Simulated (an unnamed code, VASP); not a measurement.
**Two plane-wave programs on SrO**

Contents of INCAR:

```
  PREC = Accurate
  ENCUT = 600
  EDIFF = 1E-7
  ISMEAR = 0
  SIGMA = 0.02
  LREAL = F
  LASPH = T
  NELM = 120
  ALGO = Normal
  ISIF = 3
  LWAVE = F
  LCHARG = F
  GGA = CA
  IBRION = 2
  NSW = 100
  EDIFFG = -0.002
  GGA_COMPAT = F
  NELMIN = 4
```

Contents of KPOINTS:

```
regular mesh
0
Gamma
  8 8 8
```

Contents of POSCAR:

```
SrO
1.0
    0.0000000000      2.5806600000      2.5806600000
    2.5806600000      0.0000000000      2.5806600000
    2.5806600000      2.5806600000      0.0000000000
Sr O
1 1
Direct
    0.0000000000      0.0000000000      0.0000000000
    0.5000000000      0.5000000000      0.5000000000
```

Input for the unnamed code:

```yaml
crystal:
  lattice:
    - [0.0, 2.58066, 2.58066]
    - [2.58066, 0.0, 2.58066]
    - [2.58066, 2.58066, 0.0]
  atoms:
    - { symbol: Sr, position: [0.0, 0.0, 0.0] }
    - { symbol: O, position: [0.5, 0.5, 0.5] }
basis:
  ecutwfc: 420
kpoints:
  mp_grid: { grid: [8, 8, 8] }
hamiltonian:
  xc: lda
  pseudopotentials: { kind: paw, paw: { folder: soft_1 } }
scf:
  occupations: { method: gaussian, width: 0.02 }
output:
  forces: true
  stress: true
  eigenvalues: true
  write_density: true
  write_potential: true
  elf: true
  volumetric_format: npy
relax:
  adjacent_minimum: "off"
  f_tol: 0.002
  max_steps: 80
  cell: { stress_tol: 0.02 }
```

Alike in both runs: task relaxation of cell and atoms; functional LDA; k mesh 8 × 8 × 8; occupations gaussian, width 0.02 eV; no spin polarisation.

|  | VASP | unnamed code |
| --- | --- | --- |
| version | VASP 6.6.1 | unnamed code |
| potentials or method | VASP PAW LDA potentials, release 64 (Sr_sv, O) | scalar-relativistic, plane waves, PAW |
| plane-wave cutoff (eV) | 600 | 420 |
| valence electrons in the cell | 16 | 16 |

|  | VASP | unnamed code | unnamed code less VASP |
| --- | --- | --- | --- |
| gap on the k mesh at the Fermi level, each at its own relaxed structure (eV) | 3.07 | 3.12 | +0.056 |
| relaxed volume (Å³/atom) | 16.34 | 16.24 | -0.104 |
| relaxed length of the cell vector where the two differ most in proportion (Å) | 3.589 | 3.581 | -0.0076 |

The unnamed code warns that its potentials were made for another functional, while VASP's fit it. LDA's correlation is that of Perdew and Zunger in VASP and of Perdew and Wang (1992) in the unnamed code.

Cost of the runs:

- unnamed code: 6.2 s of wall time on 2 threads of an Intel Xeon Platinum 8259CL (Skylake/Cascade Lake), started by `dft run input.yaml --threads 2 --pin off --max-ram 6144MiB --backend cpu --events-out ev --progress --plain --runs-dir out`.

Each run was timed once on a shared host, so it is rough. The unnamed code's time covers its whole relaxation, of 8 steps. The unnamed code was a development build. These times show the scale of the cost.
